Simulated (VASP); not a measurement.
# LuCl (Fm-3m) in VASP: single point with PBE

Aim: the single point of LuCl with PBE.

Everything below comes from runs of VASP 6.6.1. Logs are shortened: lines on timing, memory, paths and dates and some standing lists are left out, and cuts for length are marked.

## Step 1: The cell of the first run

Symmetry: Fm-3m, No. 225, cubic system. The conventional cell has a = 5.458 Å, b = 5.458 Å, c = 5.458 Å, α = 90.00°, β = 90.00°, γ = 90.00°. Within 3.6 Å of Lu (site symmetry m-3m) lie 6 Cl at 2.73 Å. Within 3.6 Å of Cl (site symmetry m-3m) lie 6 Lu at 2.73 Å.

## Step 2: Single point, PBE

Contents of POSCAR:

```
LuCl
1.0
    0.0000000000      2.7292450000      2.7292450000
    2.7292450000      0.0000000000      2.7292450000
    2.7292450000      2.7292450000      0.0000000000
Lu Cl
1 1
Direct
    0.0000000000      0.0000000000      0.0000000000
    0.5000000000      0.5000000000      0.5000000000
```

Contents of INCAR.step1:

```
ALGO     = Normal         # electronic algorithm
EDIFF    = 1E-6           # SCF threshold, eV
ENCUT    = 520            # plane-wave cutoff, eV
GGA      = PE             # functional
GGA_COMPAT= F            
ISIF     = 2              # what is computed and relaxed
ISMEAR   = -5             # smearing method
LASPH    = T              # aspherical terms in the spheres
LCHARG   = T              # write CHGCAR
LORBIT   = 11             # projections on sites
LREAL    = F              # projectors in reciprocal space
LWAVE    = F              # write WAVECAR
NBANDS   = 23             # bands
NEDOS    = 2001           # points of the DOS
NELM     = 120            # most SCF steps
PREC     = Accurate       # precision mode
SIGMA    = 0.1            # smearing width, eV
```

Contents of KPOINTS.step1:

```
k-points
0
Gamma
  8 8 8
```

Contents of INCAR.step2:

```
ALGO     = Normal         # electronic algorithm
EDIFF    = 1E-6           # SCF threshold, eV
ENCUT    = 520            # plane-wave cutoff, eV
GGA      = PE             # functional
GGA_COMPAT= F            
ICHARG   = 11             # starting density
ISIF     = 2              # what is computed and relaxed
ISMEAR   = -5             # smearing method
LASPH    = T              # aspherical terms in the spheres
LCHARG   = F              # write CHGCAR
LORBIT   = 10             # projections on sites
LREAL    = F              # projectors in reciprocal space
LWAVE    = F              # write WAVECAR
NEDOS    = 2001           # points of the DOS
NELM     = 120            # most SCF steps
PREC     = Accurate       # precision mode
SIGMA    = 0.1            # smearing width, eV
```

Contents of KPOINTS.step2:

```
k-points
0
Gamma
  12 12 12
```

Potentials or basis: VASP PAW PBE potentials, release 64 (Lu, Cl).

Run with:

```console
> cat potpaw_PBE.64/Lu/POTCAR potpaw_PBE.64/Cl/POTCAR > POTCAR
> cp INCAR.step1 INCAR
> cp KPOINTS.step1 KPOINTS
> mpirun -np 1 vasp_std > vasp.out
> cp INCAR.step2 INCAR
> cp KPOINTS.step2 KPOINTS
> mpirun -np 1 vasp_std > vasp.out
```

OUTCAR:

```text
EDIFF = 1E-6
   ENCUT = 520
   GGA = PE
   ICHARG = 11
   ISIF = 2
   ISMEAR = -5
   LASPH = T
   LORBIT = 10
   LREAL = F
   NELM = 120
   PREC = Accurate

 ion  position               nearest neighbor table
   1  0.000  0.000  0.000-   2 2.73   2 2.73   2 2.73   2 2.73   2 2.73   2 2.73
   2  0.500  0.500  0.500-   1 2.73   1 2.73   1 2.73   1 2.73   1 2.73   1 2.73

  LATTYP: Found a face centered cubic cell.
 ALAT       =     5.4584900000

  Lattice vectors:

 A1 = (   0.0000000000,   2.7292450000,   2.7292450000)
 A2 = (   2.7292450000,   0.0000000000,   2.7292450000)
 A3 = (   2.7292450000,   2.7292450000,   0.0000000000)

Analysis of symmetry for initial positions (statically):
=====================================================================
 Subroutine PRICEL returns:
 Original cell was already a primitive cell.

 Routine SETGRP: Setting up the symmetry group for a
 face centered cubic supercell.

 Subroutine GETGRP returns: Found 48 space group operations
 (whereof 48 operations were pure point group operations)
 out of a pool of 48 trial point group operations.

The static configuration has the point symmetry O_h .

Analysis of symmetry for dynamics (positions and initial velocities):
=====================================================================
 Subroutine PRICEL returns:
 Original cell was already a primitive cell.

 Routine SETGRP: Setting up the symmetry group for a
 face centered cubic supercell.

 Subroutine GETGRP returns: Found 48 space group operations
 (whereof 48 operations were pure point group operations)
 out of a pool of 48 trial point group operations.

The dynamic configuration has the point symmetry O_h .

 Subroutine INISYM returns: Found 48 space group operations
 (whereof 48 operations are pure point group operations),
 and found     1 'primitive' translations

----------------------------------------------------------------------------------------

                                     Primitive cell

  volume of cell :      40.6591

  direct lattice vectors                    reciprocal lattice vectors
     0.000000000  2.729245000  2.729245000    -0.183200849  0.183200849  0.183200849
     2.729245000  0.000000000  2.729245000     0.183200849 -0.183200849  0.183200849
     2.729245000  2.729245000  0.000000000     0.183200849  0.183200849 -0.183200849

  length of vectors
     3.859735294  3.859735294  3.859735294     0.317313178  0.317313178  0.317313178

  position of ions in fractional coordinates (direct lattice)
     0.000000000  0.000000000  0.000000000
     0.500000000  0.500000000  0.500000000

  ion indices of the primitive-cell ions
   primitive index   ion index
                 1           1
                 2           2

----------------------------------------------------------------------------------------

 KPOINTS: k-points

Automatic generation of k-mesh.
 Grid dimensions read from file:
 generate k-points for:   12   12   12

 Generating k-lattice:

  Cartesian coordinates                     Fractional coordinates (reciprocal lattice)
    -0.015266737  0.015266737  0.015266737     0.083333333  0.000000000  0.000000000
     0.015266737 -0.015266737  0.015266737     0.000000000  0.083333333  0.000000000
     0.015266737  0.015266737 -0.015266737     0.000000000  0.000000000  0.083333333

  Length of vectors
     0.026442765  0.026442765  0.026442765

  Shift w.r.t. Gamma in fractional coordinates (k-lattice)
     0.000000000  0.000000000  0.000000000

 TETIRR: Found    247 inequivalent tetrahedra from    10368

 Subroutine IBZKPT returns following result:
 ===========================================

 Found     72 irreducible k-points:

 Following reciprocal coordinates:
            Coordinates               Weight
  0.000000  0.000000  0.000000      1.000000
  0.083333  0.000000  0.000000      8.000000
  0.166667  0.000000  0.000000      8.000000
  0.250000  0.000000  0.000000      8.000000
  0.333333  0.000000  0.000000      8.000000
  0.416667  0.000000  0.000000      8.000000
[... 16 lines left out ...]
  0.500000  0.166667  0.000000     24.000000
 -0.416667  0.166667  0.000000     24.000000
 [... further k-points ...]
   k-points           NKPTS =     72   k-points in BZ     NKDIM =     72   number of bands    NBANDS=     20
   number of dos      NEDOS =   2001   number of ions     NIONS =      2
   total plane-waves  NPLWV =  27000
   dimension x,y,z NGX =    30 NGY =   30 NGZ =   30
   dimension x,y,z NGXF=    60 NGYF=   60 NGZF=   60
   ions per type =               1   1
   NGX,Y,Z   is equivalent  to a cutoff of  12.92, 12.92, 12.92 a.u.
   NGXF,Y,Z  is equivalent  to a cutoff of  25.84, 25.84, 25.84 a.u.
 SYSTEM =  unknown system
   PREC   = accura    normal or accurate (medium, high low for compatibility)
   ISTART =      0    job   : 0-new  1-cont  2-samecut
   ICHARG =     11    charge: 1-file 2-atom 10-const
   ISPIN  =      1    spin polarized calculation?
   LNONCOLLINEAR =      F non collinear calculations
   LSORBIT =      F    spin-orbit coupling
   LASPH  =      T    aspherical Exc in radial PAW
   ENCUT  =  520.0 eV  38.22 Ry    6.18 a.u.   7.18  7.18  7.18*2*pi/ulx,y,z
   NELM   =    120;   NELMIN=  2; NELMDL=  0     # of ELM steps
   EDIFF  = 0.1E-05   stopping-criterion for ELM
   LREAL  =      F    real-space projection
   EDIFFG = 0.1E-04   stopping-criterion for IOM
   NSW    =      0    number of steps for IOM
   IBRION =     -1    ionic relax: 0-MD 1-quasi-New 2-CG
   NFREE  =      0    steps in history (QN), initial steepest desc. (CG)
   ISIF   =      2    stress and relaxation
   ISYM   =      2    0-nonsym 1-usesym 2-fastsym
   POTIM  = 0.5000    time-step for ionic-motion
   TEBEG  =    0.0;   TEEND  =   0.0 temperature during run
   PSTRESS=    0.0 pullay stress
   NELECT =      32.0000    total number of electrons
   NUPDOWN=      -1.0000    fix difference up-down
   EMIN   =  10.00;   EMAX   =-10.00  energy-range for DOS
   EFERMI =   0.00;   METHOD = LEGACY
   ISMEAR =    -5;   SIGMA  =   0.10  broadening in eV -4-tet -1-fermi 0-gaus
   EFERMI_NEDOS =   21; number of points for ismear=-14 and -15
   IALGO  =     38    algorithm
   IMIX   =      4    mixing-type and parameters
     AMIX     =   0.40;   BMIX     =  1.00
     AMIX_MAG =   1.60;   BMIX_MAG =  1.00
  volume/ion in A,a.u.               =      20.33       137.19
  Fermi-wavevector in a.u.,A,eV,Ry     =   1.511491  2.856304 31.083949  2.284606
  Thomas-Fermi vector in A             =   2.621541
   LORBIT       =     10    0 simple, 1 ext, 2 COOP (PROOUT), +10 PAW based schemes
   GGA     = PE    functional components
   LHFCALC =     F    Hartree Fock is set to
   AEXX    =    0.0000 exact exchange contribution
   IVDW    =     0    specifies the selected vdW correction
   LEPSILON=     F    determine dielectric tensor
   LRPA    =     F    only Hartree local field effects (RPA)
 non-spin polarized calculation
 Fermi weights with tetrahedron method with Bloechl corrections
  energy-cutoff  :      520.00
  volume of cell :       40.66
 maximum number of plane-waves:      1113
 NGX is ok and might be reduce to    30

 number of electron      32.0000010 magnetization

 Free energy of the ion-electron system (eV)
  ---------------------------------------------------
  ext. energy  EPLUGINS =         0.00000000
  ---------------------------------------------------
  free energy    TOTEN  =        -7.65319338 eV

  energy without entropy =       -7.65319338  energy(sigma->0) =       -7.65319338

 E-fermi :   6.7048     XC(G=0): -11.1884

 val. band max:        6.7924749510   @ k =  -0.3333   0.3333   0.1667
 cond. band min:       6.6493443204   @ k =  -0.2500   0.5000   0.2500
 fundamental gap:     -0.1431306307
 Fermi energy:         6.7048247674

 k-point     1 :       0.0000    0.0000    0.0000
  band No.  band energies     occupation
      1     -50.9019      2.00000
      2     -21.5637      2.00000
      3     -21.5637      2.00000
      4     -21.5637      2.00000
      5     -13.1827      2.00000
      6      -0.6256      2.00000
[... 12 lines left out ...]
     19       6.1450      2.00000
     20       7.0341      0.00000

 k-point     2 :       0.0833    0.0000    0.0000
  band No.  band energies     occupation
      1     -50.9015      2.00000
      2     -21.5823      2.00000
      3     -21.5651      2.00000
      4     -21.5651      2.00000
      5     -13.1334      2.00000
      6      -0.8017      2.00000
[... 12 lines left out ...]
     19       6.2795      2.40313
     20       7.2557      0.00000

 k-point     3 :       0.1667    0.0000    0.0000
  band No.  band energies     occupation
      1     -50.9002      2.00000
      2     -21.6324      2.00000
      3     -21.5688      2.00000
      4     -21.5688      2.00000
      5     -12.9973      2.00000
      6      -1.2821      2.00000
[... 12 lines left out ...]
     19       6.6624      0.41525
     20       7.8779      0.00000

 k-point     4 :       0.2500    0.0000    0.0000
  band No.  band energies     occupation
      1     -50.8985      2.00000
      2     -21.6992      2.00000
      3     -21.5738      2.00000
      4     -21.5738      2.00000
      5     -12.8081      2.00000
      6      -1.8905      2.00000
[... 12 lines left out ...]
     19       7.2570     -0.00027
     20       8.7912      0.00000

 k-point     5 :       0.3333    0.0000    0.0000
  band No.  band energies     occupation
      1     -50.8968      2.00000
      2     -21.7642      2.00000
      3     -21.5788      2.00000
      4     -21.5788      2.00000
      5     -12.6143      2.00000
      6      -2.4417      2.00000
[... 12 lines left out ...]
     19       8.0366      0.00000
     20       9.8577      0.00000
[... 353 lines left out ...]
      6      -2.1369      2.00000
[... 12 lines left out ...]
     19       8.4543      0.00000
     20       8.6717      0.00000

 k-point    22 :       0.4167    0.1667    0.0000
  band No.  band energies     occupation
      1     -50.8954      2.00000
      2     -21.7635      2.00000
      3     -21.6049      2.00000
      4     -21.5993      2.00000
      5     -12.5916      2.00000
      6      -2.3946      2.00000
[... 12 lines left out ...]
     19       9.1428      0.00000
     20       9.3348      0.00000

 k-point    23 :       0.5000    0.1667    0.0000
  band No.  band energies     occupation
      1     -50.8945      2.00000
      2     -21.7914      2.00000
      3     -21.6154      2.00000
      4     -21.5975      2.00000
      5     -12.5015      2.00000
      6      -2.5730      2.00000
[... 12 lines left out ...]
     19       9.4890      0.00000
     20      10.3322      0.00000

 k-point    24 :      -0.4167    0.1667    0.0000
  band No.  band energies     occupation
      1     -50.8944      2.00000
      2     -21.7952      2.00000
      3     -21.6232      2.00000
      4     -21.5919      2.00000
      5     -12.4780      2.00000
      6      -2.6320      2.00000
[... 12 lines left out ...]
     19       9.4209      0.00000
     20      10.4333      0.00000

 [... further k-points ...]
[... 5 lines left out ...]
  --------------------------------------------------------------------------------------
  -------------------------------------------------------------------------------------
  Total        0.0326871      0.0326871      0.0326871      0.0000000      0.0000000     -0.0000000
  in kB        1.2880397      1.2880397      1.2880397      0.0000000      0.0000000     -0.0000000
  external PRESSURE =       1.2880397 kB  Pullay stress =       0.0000000 kB

 VOLUME and BASIS-vectors are now :
 -----------------------------------------------------------------------------
  energy-cutoff  :      520.00
  volume of cell :       40.66
      direct lattice vectors                 reciprocal lattice vectors
     0.000000000  2.729245000  2.729245000    -0.183200849  0.183200849  0.183200849
     2.729245000  0.000000000  2.729245000     0.183200849 -0.183200849  0.183200849
     2.729245000  2.729245000  0.000000000     0.183200849  0.183200849 -0.183200849

 POSITION                                       TOTAL-FORCE (eV/Angst)
 -----------------------------------------------------------------------------------
      0.00000      0.00000      0.00000         0.000000      0.000000      0.000000
      2.72925      2.72925      2.72925        -0.000000     -0.000000      0.000000
 -----------------------------------------------------------------------------------
    total drift:                               -0.000000     -0.000000      0.000000

  FREE ENERGIE OF THE ION-ELECTRON SYSTEM (eV)
  ---------------------------------------------------
  free  energy   TOTEN  =        -7.6531933810 eV

  energy  without entropy=       -7.6531933810  energy(sigma->0) =       -7.65319338

 total charge

# of ion       s       p       d       f       tot
--------------------------------------------------
    1        2.178   6.022   1.033  14.018  23.250
    2        1.611   3.490   0.000   0.000   5.100
--------------------------------------------------
tot          3.789   9.511   1.033  14.018  28.351
```

Wall time 96 s (1 thread of Intel Xeon 8481C, shared host); peak memory 0.21 GiB.

Results:

* Valence electrons inside the program's atomic spheres: Lu 23.25; Cl 5.10

Caveat: spin-orbit coupling is left out, which moves the levels of the heavy elements; tetrahedron occupations give inexact forces and stress in metals.
